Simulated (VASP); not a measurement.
SnTe: single point with r2SCAN

The system is SnTe.

```
Sn Te
1.0
     0.00000    3.58398    3.58398
     3.58398    0.00000    3.58398
     3.58398    3.58398    0.00000
Sn Te
1 1
Direct
  0.00000 0.00000 0.00000
  0.25000 0.25000 0.25000
```

| Property | Result |
| --- | --- |
| Program | VASP 6.6.1 |
| Task | single point |
| Functional | r2SCAN |
| Potentials or basis | VASP PAW PBE potentials, release 64 (Sn_d, Te) |
| Cutoff | 520 eV |
| k mesh | 4 × 4 × 4 |
| Occupations | tetrahedron |
| Spin | no spin polarisation |

The pressure is -0.1 GPa.

Levels at points of the mesh, in eV from the Fermi level:
| k point | band 6 | band 7 | band 8 | band 9 | band 10 | band 11 | band 12 | band 13 | band 14 | band 15 |
| --- | --- | --- | --- | --- | --- | --- | --- | --- | --- | --- |
| (0.00, 0.00, 0.00) | -12.33 | -5.30 | -2.33 | -2.33 | -2.33 | 0.92 | 0.92 | 0.92 | 4.14 | 6.65 |
| (0.50, 0.00, 0.00) | -11.71 | -7.49 | -2.89 | -2.89 | -2.27 | 1.78 | 1.78 | 3.56 | 5.74 | 6.46 |
| (0.50, 0.50, 0.00) | -11.46 | -7.89 | -3.59 | -3.59 | -0.87 | 0.00 | 4.06 | 4.06 | 5.60 | 6.59 |

It used 130 s of CPU time on 1 thread of AMD EPYC 7R13 Processor (Zen 3), on a shared host.

Caveat: the k points lie up to 0.38 Å⁻¹ apart; the PAW data sets were made with another functional, which shifts forces and pressure a little; spin-orbit coupling is left out, which moves the levels of the heavy elements; tetrahedron occupations give inexact forces and stress in metals.
